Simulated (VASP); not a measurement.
PbSe:

```
CELL_PARAMETERS angstrom
0.00000 3.42320 3.46189
3.42320 0.00000 3.46189
3.42320 3.42320 0.00000
ATOMIC_POSITIONS crystal
Pb 0.00000 0.00000 0.00000
Se 0.25000 0.25000 0.25000
```

This cell differs from its parent crystal: uniaxial z strain +1.1%.

Program: VASP 6.6.1. Alike in all runs: task single point; potentials or basis VASP PAW PBE potentials, release 64 (Pb_d, Se); no spin polarisation; cell as given.

**Question.** Order these runs on this cell by their band gap on the k mesh, lowest first.
A. level r2SCAN; k mesh 6 × 6 × 6; cutoff (eV) 550; smearing gaussian 0.01 eV
B. level PBE; k mesh 6 × 6 × 6; cutoff (eV) 500; smearing fermi-dirac 0.02 eV
C. level HSE06; k mesh 4 × 4 × 4; cutoff (eV) 400; smearing gaussian 0.01 eV; grid for exact exchange (PRECFOCK) Normal; share of exact exchange 0.25; screening parameter 0.2079 1/Å

**Answer.** B (0.74 eV), A (0.92 eV), C (1.08 eV).

Caveats: the structure was generated, so it needn't be the stable form of PbSe; spin-orbit coupling is left out, which moves the levels of the heavy elements.

A k mesh can miss the band edges.

Wall time of the runs with 2 atoms in the input: PBE single point, 64 s; r2SCAN single point, 4.8 min; HSE06 single point, 20 min. They ran on one MPI rank of Intel Xeon 8259CL. Launch command: `mpirun -np 1 vasp_std > vasp.out`. The times give a sense of scale, and aren't a controlled comparison. The hosts were shared with other jobs, which can slow a run.
